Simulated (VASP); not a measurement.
Wanted: the native input for a VASP 6.6.1 run.

| Item | Value |
| --- | --- |
| Task | single point |
| Functional | PBE |
| Potentials or basis | VASP PAW PBE potentials, release 64 (Mg, O) |
| Cutoff | 520 eV |
| k mesh | 9 × 9 × 1 |
| Occupations | gaussian, width 0.02 eV |
| Spin | no spin polarisation |
| Dipole correction | yes |
| Further INCAR settings | ALGO = Normal; EDIFF = 1e-06; NBANDS = 11; ISYM = 0; NELMDL = -8 |

The structure of MgO (flat sheet) lies in POSCAR:

```
MgO
1.0
    3.3016095449      0.0000000000      0.0000000000
   -1.6508047724      2.8592777392      0.0000000000
    0.0000000000      0.0000000000     23.8000000000
Mg O
1 1
Direct
    0.3333333333      0.6666666667      0.3781512605
    0.6666666667      0.3333333333      0.3781512605
```

The input as run:

INCAR

```
  ALGO = Normal
  DIPOL = 0.5 0.5 0.378
  EDIFF = 1E-6
  ENCUT = 520
  GGA = PE
  GGA_COMPAT = F
  IDIPOL = 3
  ISIF = 2
  ISMEAR = 0
  ISYM = 0
  LASPH = T
  LCHARG = F
  LDIPOL = T
  LREAL = F
  LWAVE = F
  NBANDS = 11
  NELM = 120
  NELMDL = -8
  PREC = Accurate
  SIGMA = 0.02
```

KPOINTS

```
k-points
0
Gamma
  9 9 1
```

Potentials or basis: VASP PAW PBE potentials, release 64 (Mg, O).

Launch:

```bash
$ cat potpaw_PBE.64/Mg/POTCAR potpaw_PBE.64/O/POTCAR > POTCAR
$ mpirun -np 1 vasp_std > vasp.out
```

It gave:

| Property | Result |
| --- | --- |
| Band gap on the k mesh | 3.37 eV, indirect (least direct gap 3.70 eV) |

Run time: 2.4 min on 1 thread of Intel(R) Xeon(R) Platinum 8488C (Sapphire Rapids), with other jobs on the host, peak memory 0.41 GiB.
